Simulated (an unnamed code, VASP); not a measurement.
## Two plane-wave programs on ZrC

INCAR

```
  PREC = Accurate
  ENCUT = 600
  EDIFF = 1E-6
  ISMEAR = 0
  SIGMA = 0.1
  LREAL = F
  LASPH = T
  NELM = 100
  ALGO = Normal
  ISIF = 3
  LWAVE = F
  LCHARG = F
  GGA = PE
  IBRION = 2
  NSW = 100
  EDIFFG = -0.01
```

File KPOINTS:

```
Automatic mesh
0
Gamma
  18 18 18
```

Contents of POSCAR:

```
ZrC
1.0
    3.2835593977      0.0000000000      0.0000000000
   -1.6417796989      2.8436458533      0.0000000000
    0.0000000000      0.0000000000      2.9212250054
Zr C
1 1
Direct
    0.6666666667      0.3333333333      0.0000000000
    0.3333333333      0.6666666667      0.5000000000
```

Input for the unnamed code:

```yaml
crystal:
  lattice:
    - [3.2835593977, 0.0, 0.0]
    - [-1.6417796989, 2.8436458533, 0.0]
    - [0.0, 0.0, 2.9212250054]
  atoms:
    - { symbol: Zr, position: [0.6666666667, 0.3333333333, 0.0] }
    - { symbol: C, position: [0.3333333333, 0.6666666667, 0.5] }
basis:
  ecutwfc: 420
kpoints:
  mp_grid: { grid: [18, 18, 18] }
hamiltonian:
  xc: pbe
scf:
  occupations: { method: gaussian, width: 0.1 }
output:
  forces: true
  stress: true
  eigenvalues: true
relax:
  adjacent_minimum: "off"
  f_tol: 0.01
  max_steps: 80
  cell: { stress_tol: 0.05 }
```

Alike in both runs: task relaxation of cell and atoms; functional PBE; k mesh 18 × 18 × 18; occupations gaussian, width 0.1 eV; no spin polarisation.

```csv
,VASP,unnamed code
version,VASP 6.6.1,unnamed code
potentials or method,"VASP PAW PBE potentials, release 64 (Zr_sv, C)","scalar-relativistic, plane waves, PAW"
plane-wave cutoff (eV),600,420
valence electrons in the cell,16,16
```

|  | VASP | unnamed code | unnamed code less VASP |
| --- | --- | --- | --- |
| gap on the k mesh at the Fermi level, each at its own relaxed structure (eV) | none | none | - |
| relaxed volume (Å³/atom) | 13.62 | 13.61 | -0.008 |
| relaxed length of the cell vector where the two differ most in proportion (Å) | 3.271 | 3.270 | -0.0009 |

A gap of «none» marks a metal or a gap that the smearing closes.

Time and hardware:

- unnamed code: 224 s of wall time on 1 thread of an Intel Xeon at 2.5 GHz (Skylake/Cascade Lake), started by `dft run input.yaml --threads 1 --pin off --max-ram 2560MiB --backend cpu --events-out ev --progress --plain --runs-dir out`.

Each run was timed once on a shared host, so it is rough. The unnamed code's time covers its whole relaxation, of 5 steps. The unnamed code was a development build.
